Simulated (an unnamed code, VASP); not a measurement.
## Te2Mo: VASP beside the unnamed code

```
Te Mo
1.0
     3.49321    0.00000    0.00000
    -1.74660    3.02521    0.00000
     0.00000    0.00000   37.51612
Te Mo
8 4
Direct
  0.11621 0.50772 0.85844
  0.33333 0.66667 0.23184
  0.66667 0.33333 0.67200
  0.66667 0.33333 0.04531
  0.66667 0.33333 0.76816
  0.66667 0.33333 0.14156
  0.33333 0.66667 0.95469
  0.33333 0.66667 0.32800
  0.33333 0.66667 0.72002
  0.33333 0.66667 0.09343
  0.66667 0.33333 0.90657
  0.66667 0.33333 0.27998
```

Alike in both runs: task single point; functional PBEsol; k mesh 9 × 9 × 1; occupations gaussian, width 0.05 eV; no spin polarisation.

|  | VASP | unnamed code |
| --- | --- | --- |
| version | VASP 6.6.1 | unnamed code |
| potentials or method | VASP PAW PBE potentials, release 64 (Te, Mo_sv) | scalar-relativistic, plane waves, PAW |
| plane-wave cutoff (eV) | 520 | 420 |
| valence electrons in the cell | 104 | 184 |

|  | VASP | unnamed code | unnamed code less VASP |
| --- | --- | --- | --- |
| gap on the k mesh at the Fermi level (eV) | 0.23 | 0.23 | 0.000 |
| least direct gap on the mesh (eV) | 0.53 | 0.53 | 0.000 |
| rms of the force components (eV/Å) | 1.767 | 1.765 | -0.0016 |

VASP's potentials were made for PBE, not for PBEsol, and the unnamed code warns of the same on its side. Atom by atom the forces differ by 0.014 eV/Å (rms over components). With one functional, cell and mesh, what is left measures potentials, basis and numerics. VASP's potentials hold 104 valence electrons a cell and the unnamed code's 184, so a difference there can come from the potentials and not from the codes.

Spin-orbit coupling is off throughout.

Time and hardware:

|  | VASP | unnamed code |
| --- | --- | --- |
| wall time | not given | 75 s |
| run on | 4 cores (one MPI rank each) | 4 threads |
| processor | virtual AMD Turin | Intel Xeon Platinum 8259CL (Skylake/Cascade Lake) |
| launch command | `mpirun -np 4 vasp_std > vasp.out` | `dft run input.yaml --threads 4 --pin off --max-ram 8192MiB --backend cpu --events-out ev --progress --plain --runs-dir out` |

Each time is that of a single run on a host shared with other jobs, which can slow it. A time includes anything else that the run computed. The unnamed code was a development build. These times show the scale of the cost.
